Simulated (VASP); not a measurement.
# Co (P6_3/mmc) in VASP: notebook

The runs below take Co through single point, with PBE.

Everything below comes from runs of VASP 6.6.1. Logs are shortened: lines on timing, memory, paths and dates and some standing lists are left out, and cuts for length are marked.

## 1. The cell of the first run

It takes space group P6_3/mmc (No. 194, hexagonal). The conventional cell has a = 2.458 Å, b = 2.458 Å, c = 3.961 Å, α = 90.00°, β = 90.00°, γ = 120.00°. Co (site symmetry -6m2) has 12 Co at 2.44 to 2.46 Å within 3.2 Å.

## 2. Single point, PBE

INCAR

```
PREC     = Accurate       # precision mode
ENCUT    = 520            # plane-wave cutoff, eV
EDIFF    = 1E-6           # SCF threshold, eV
ISMEAR   = 1              # smearing method
SIGMA    = 0.1            # smearing width, eV
LREAL    = False          # projectors in reciprocal space
LASPH    = True           # aspherical terms in the spheres
NELM     = 60             # most SCF steps
ALGO     = Normal         # electronic algorithm
ISIF     = 2              # what is computed and relaxed
LWAVE    = False          # write WAVECAR
LCHARG   = True           # write CHGCAR
GGA      = PE             # functional
LELF     = True           # ELF
LVHAR    = True         
NBANDS   = 16             # bands
```

KPOINTS

```
regular mesh
0
Gamma
  15 15 8
```

POSCAR

```
Co
1.0
    2.4583936733      0.0000000000      0.0000000000
   -1.2291968366      2.1290313736      0.0000000000
    0.0000000000      0.0000000000      3.9606917934
Co
2
Direct
    0.3333333333      0.6666666667      0.2500000000
    0.6666666667      0.3333333333      0.7500000000
```

Potentials or basis: VASP PAW PBE potentials, release 64 (Co).

Command:

```bash
$ cat potpaw_PBE.64/Co/POTCAR > POTCAR
$ mpirun -np 1 vasp_std > vasp.out
```

OUTCAR:

```text
PREC = Accurate
   ENCUT = 520
   EDIFF = 1E-6
   ISMEAR = 1
   LREAL = False
   LASPH = True
   NELM = 60
   ISIF = 2
   GGA = PE

 ion  position               nearest neighbor table
   1  0.333  0.667  0.250-   2 2.44   2 2.44   2 2.44   2 2.44   2 2.44   2 2.44
   2  0.667  0.333  0.750-   1 2.44   1 2.44   1 2.44   1 2.44   1 2.44   1 2.44

  LATTYP: Found a hexagonal cell.
 ALAT       =     2.4583936733
 C/A-ratio  =     1.6110893208

  Lattice vectors:

 A1 = (   2.4583936733,   0.0000000000,   0.0000000000)
 A2 = (  -1.2291968366,   2.1290313736,   0.0000000000)
 A3 = (   0.0000000000,   0.0000000000,   3.9606917934)

Analysis of symmetry for initial positions (statically):
=====================================================================
 Subroutine PRICEL returns:
 Original cell was already a primitive cell.

 Routine SETGRP: Setting up the symmetry group for a
 hexagonal supercell.

 Subroutine GETGRP returns: Found 24 space group operations
 (whereof 12 operations were pure point group operations)
 out of a pool of 24 trial point group operations.

The static configuration has the point symmetry D_3d.
 The point group associated with its full space group is D_6h.

Analysis of symmetry for dynamics (positions and initial velocities):
=====================================================================
 Subroutine PRICEL returns:
 Original cell was already a primitive cell.

 Routine SETGRP: Setting up the symmetry group for a
 hexagonal supercell.

 Subroutine GETGRP returns: Found 24 space group operations
 (whereof 12 operations were pure point group operations)
 out of a pool of 24 trial point group operations.

The dynamic configuration has the point symmetry D_3d.
 The point group associated with its full space group is D_6h.

 Subroutine INISYM returns: Found 24 space group operations
 (whereof 12 operations are pure point group operations),
 and found     1 'primitive' translations

----------------------------------------------------------------------------------------

                                     Primitive cell

  volume of cell :      20.7302

  direct lattice vectors                    reciprocal lattice vectors
     2.458393673  0.000000000  0.000000000     0.406769677  0.234848582  0.000000000
    -1.229196837  2.129031374  0.000000000     0.000000000  0.469697165  0.000000000
[... 78 lines left out ...]
   ICHARG =      2    charge: 1-file 2-atom 10-const
   ISPIN  =      1    spin polarized calculation?
   LNONCOLLINEAR =      F non collinear calculations
   LSORBIT =      F    spin-orbit coupling
   LASPH  =      T    aspherical Exc in radial PAW
   ENCUT  =  520.0 eV  38.22 Ry    6.18 a.u.   4.57  4.57  7.36*2*pi/ulx,y,z
   NELM   =     60;   NELMIN=  2; NELMDL= -5     # of ELM steps
   EDIFF  = 0.1E-05   stopping-criterion for ELM
   LREAL  =      F    real-space projection
   EDIFFG = 0.1E-04   stopping-criterion for IOM
   NSW    =      0    number of steps for IOM
   IBRION =     -1    ionic relax: 0-MD 1-quasi-New 2-CG
   NFREE  =      0    steps in history (QN), initial steepest desc. (CG)
   ISIF   =      2    stress and relaxation
   ISYM   =      2    0-nonsym 1-usesym 2-fastsym
   POTIM  = 0.5000    time-step for ionic-motion
   TEBEG  =    0.0;   TEEND  =   0.0 temperature during run
   PSTRESS=    0.0 pullay stress
   NELECT =      18.0000    total number of electrons
   NUPDOWN=      -1.0000    fix difference up-down
   EMIN   =  10.00;   EMAX   =-10.00  energy-range for DOS
   EFERMI =   0.00;   METHOD = LEGACY
   ISMEAR =     1;   SIGMA  =   0.10  broadening in eV -4-tet -1-fermi 0-gaus
   EFERMI_NEDOS =   21; number of points for ismear=-14 and -15
   IALGO  =     38    algorithm
   IMIX   =      4    mixing-type and parameters
     AMIX     =   0.40;   BMIX     =  1.00
     AMIX_MAG =   1.60;   BMIX_MAG =  1.00
  volume/ion in A,a.u.               =      10.37        69.95
  Fermi-wavevector in a.u.,A,eV,Ry     =   1.561819  2.951411 33.188418  2.439280
  Thomas-Fermi vector in A             =   2.664829
   LORBIT       =      0    0 simple, 1 ext, 2 COOP (PROOUT), +10 PAW based schemes
   GGA     = PE    functional components
   LHFCALC =     F    Hartree Fock is set to
   AEXX    =    0.0000 exact exchange contribution
   IVDW    =     0    specifies the selected vdW correction
   LEPSILON=     F    determine dielectric tensor
   LRPA    =     F    only Hartree local field effects (RPA)
 non-spin polarized calculation
 Methfessel and Paxton  Order N= 1 SIGMA  =   0.10
  energy-cutoff  :      520.00
  volume of cell :       20.73
 maximum number of plane-waves:       578
   NGX =  9   NGY =  9   NGZ = 15

 number of electron      17.9999974 magnetization

 Free energy of the ion-electron system (eV)
  ---------------------------------------------------
  ext. energy  EPLUGINS =         0.00000000
  ---------------------------------------------------
  free energy    TOTEN  =       -13.63933623 eV

  energy without entropy =      -13.63863100  energy(sigma->0) =      -13.63910116

 E-fermi :  10.8656     XC(G=0): -13.6928

 val. band max:       10.8654829093   @ k =   0.3333   0.1333   0.3750
 cond. band min:      10.8679243273   @ k =   0.2667   0.2667   0.3750
 fundamental gap:      0.0024414179
 Fermi energy:        10.8656438654

 k-point     1 :       0.0000    0.0000    0.0000
  band No.  band energies     occupation
      1       1.7292      2.00000
      2       5.9855      2.00000
      3       8.9490      2.00000
      4       8.9744      2.00000
      5       8.9744      2.00000
      6       9.3389      2.00000
[... 433 lines left out ...]
      3       7.0073      2.00000
      4       7.9487      2.00000
      5       8.5970      2.00000
      6       8.8329      2.00000
[... 8 lines left out ...]
     15      22.8586      0.00000
     16      24.8168      0.00000

 [... further k-points ...]
[... 5 lines left out ...]
  --------------------------------------------------------------------------------------
  -------------------------------------------------------------------------------------
  Total       -0.2073383     -0.2073383     -0.2005950     -0.0000000     -0.0000000      0.0000000
  in kB      -16.0245424    -16.0245424    -15.5033695     -0.0000000     -0.0000000      0.0000000
  external PRESSURE =     -15.8508181 kB  Pullay stress =       0.0000000 kB

 VOLUME and BASIS-vectors are now :
 -----------------------------------------------------------------------------
  energy-cutoff  :      520.00
  volume of cell :       20.73
      direct lattice vectors                 reciprocal lattice vectors
     2.458393673  0.000000000  0.000000000     0.406769677  0.234848582  0.000000000
    -1.229196837  2.129031374  0.000000000     0.000000000  0.469697165  0.000000000
     0.000000000  0.000000000  3.960691793     0.000000000  0.000000000  0.252481145

 POSITION                                       TOTAL-FORCE (eV/Angst)
 -----------------------------------------------------------------------------------
     -0.00000      1.41935      0.99017         0.000000      0.000000      0.000000
      1.22920      0.70968      2.97052        -0.000000      0.000000      0.000000
 -----------------------------------------------------------------------------------
    total drift:                               -0.000000     -0.000000     -0.000000

  FREE ENERGIE OF THE ION-ELECTRON SYSTEM (eV)
  ---------------------------------------------------
  free  energy   TOTEN  =       -13.6393362323 eV

  energy  without entropy=      -13.6386310009  energy(sigma->0) =      -13.63910116
```

It took 32 s on 1 thread of Intel Xeon Platinum 8259CL at 2.50GHz (Skylake/Cascade Lake), shared host; peak memory 0.16 GiB.

Results:

| Quantity | Value |
| --- | --- |
| Free energy | -13.6393 eV |
| Pressure | -1.6 GPa |
| Band gap on the k mesh | zero (band 9 reaches 11.21 eV, above the bottom of band 10 at 9.67 eV) |

Caveat: the run has no spin polarisation.

(Part 1 of 2 ends here.)
